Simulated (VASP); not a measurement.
## KF: single point with PBE

KF:

```xyz
2
Lattice="3.1789 0.0000 0.0000 0.0000 3.1789 0.0000 0.0000 0.0000 3.1789" Properties=species:S:1:pos:R:3 pbc="T T T"
K     0.0000    0.0000    0.0000
F     1.5894    1.5894    1.5894
```

| Property | Result |
| --- | --- |
| Program | VASP 6.6.1 |
| Task | single point |
| Functional | PBE |
| Potentials or basis | VASP PAW PBE potentials, release 64 (K_sv, F) |
| Cutoff | 600 eV |
| k mesh | 8 × 8 × 8 |
| Occupations | gaussian, width 0.01 eV |
| Spin | no spin polarisation |
| Dipole correction | no |
| Further INCAR settings | ALGO = Normal; EDIFF = 1e-06; NBANDS = 15 |

```json
{
  "Pressure": "3.0 GPa",
  "Band gap on the k mesh": "6.80 eV, indirect (least direct gap 6.84 eV)"
}
```

Levels at points of the mesh, in eV from the valence-band top:
| k point | band 4 | band 5 | band 6 | band 7 | band 8 | band 9 | band 10 | band 11 | band 12 | band 13 |
| --- | --- | --- | --- | --- | --- | --- | --- | --- | --- | --- |
| (0.00, 0.00, 0.00) | -9.79 | -9.79 | -0.04 | -0.04 | -0.04 | 6.80 | 8.38 | 8.38 | 14.29 | 14.29 |
| (0.50, 0.00, 0.00) | -9.65 | -9.65 | -1.33 | -0.19 | -0.19 | 9.44 | 9.85 | 11.62 | 12.81 | 12.81 |
| (0.50, 0.50, 0.00) | -10.72 | -9.55 | -0.63 | -0.63 | 0.00 | 8.67 | 9.24 | 12.17 | 12.17 | 15.12 |
| (0.50, 0.50, 0.50) | -10.47 | -10.47 | -1.17 | -1.17 | -1.17 | 10.78 | 10.78 | 10.78 | 16.07 | 16.07 |

Wall time 39 s on 1 thread of AMD EPYC 7R13 (shared host), peak memory 0.14 GiB.

A k mesh can miss the band edges. A hybrid or GW would open this gap; PBE tends to underestimate it.
